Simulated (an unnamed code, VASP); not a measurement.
# MnSb in VASP and in the unnamed code

```
Mn Sb
1.0
     3.30803    0.00000    0.00000
     0.00000    3.30803    0.00000
     0.00000    0.00000    3.30803
Mn Sb
1 1
Direct
  0.00000 0.00000 0.00000
  0.50000 0.50000 0.50000
```

Alike in both runs: task single point; functional PBE; k mesh 6 × 6 × 6; occupations gaussian, width 0.1 eV; collinear spin.

```csv
,VASP,unnamed code
version,VASP 6.6.1,unnamed code
potentials or method,"VASP PAW PBE potentials, release 64 (Mn_pv, Sb)","scalar-relativistic, plane waves, PAW"
plane-wave cutoff (eV),520,420
valence electrons in the cell,18,30
```

```tsv
	VASP	unnamed code	unnamed code less VASP
gap on the k mesh at the Fermi level (eV)	none	none	-
pressure (GPa)	3.4	3.4	-0.01
net moment per atom (μB)	1.50	1.50	+0.001
size of the moment on the site where the two differ most (μB)	3.08	3.12	+0.044
```

Site moments also hang on the region over which each program counts them. A gap of «none» marks a metal or a gap that the smearing closes. The functional is the same, so the differences come from potentials, cutoffs and numerics. VASP's potentials hold 18 valence electrons a cell and the unnamed code's 30, so a difference there can come from the potentials and not from the codes.

Neither program's run includes spin-orbit coupling.

Cost of the runs:

- unnamed code: 2.2 s of wall time on 1 thread of an Arm Neoverse V2, started by `dft run input.yaml --threads 1 --pin off --max-ram 2560MiB --backend cpu --events-out ev --progress --plain --runs-dir out`.

Each time is that of a single run on a shared host, so it is rough. A time includes anything else that the run computed. The unnamed code was a development build.
